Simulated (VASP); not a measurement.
Input of a VASP 6.6.1 run:

Contents of INCAR:

```
SYSTEM = SrCoN2
  PREC = Accurate
  ENCUT = 520
  EDIFF = 1E-7
  ISMEAR = 0
  SIGMA = 0.1
  LREAL = .False.
  LASPH = .True.
  NELM = 150
  ALGO = Normal
  ISIF = 2
  LWAVE = .False.
  LCHARG = .False.
  ISPIN = 2
  MAGMOM = 0 3 0 0
  LORBIT = 11
  LMAXMIX = 4
  GGA = PE
  NBANDS = 26
```

Contents of KPOINTS:

```
Automatic mesh
0
Gamma
  4 4 4
  0 0 0
```

File POSCAR:

```
SrCoN2
1.0
    4.0590000000      0.0000000000      0.0000000000
    0.0000000000      4.0590000000      0.0000000000
    0.0000000000      0.0000000000      3.7606540700
Sr Co N
1 1 2
Direct
    0.5000000000      0.5000000000      0.5000000000
    0.0000000000      0.0000000000      0.0000000000
    0.5000000000      0.0000000000      0.0000000000
    0.0000000000      0.5000000000      0.0000000000
```

Potentials or basis: VASP PAW PBE potentials, release 64 (Sr_sv, Co, N).

Command:

```console
$ cat potpaw_PBE.64/Sr_sv/POTCAR potpaw_PBE.64/Co/POTCAR potpaw_PBE.64/N/POTCAR > POTCAR
$ mpirun -np 1 vasp_std > vasp.out
```

Predict the site moments.

Sr +0.03; Co +1.80; N +0.57 μB.

What does it give for the pressure?

-13.2 GPa.

Stress tensor (GPa, compression positive):
```
-18.99   0.00   0.00
  0.00 -18.99   0.00
  0.00   0.00  -1.55
```

Caveat: the k points lie up to 0.42 Å⁻¹ apart; a cell with one magnetic atom can't hold antiferromagnetic order, which such compounds often take.

Cost: the PBE single point behind this (4 atoms in its input) took 62 s of wall time on one MPI rank of Intel Xeon 6975P-C (Granite Rapids). The host was shared with other jobs, which can slow a run.
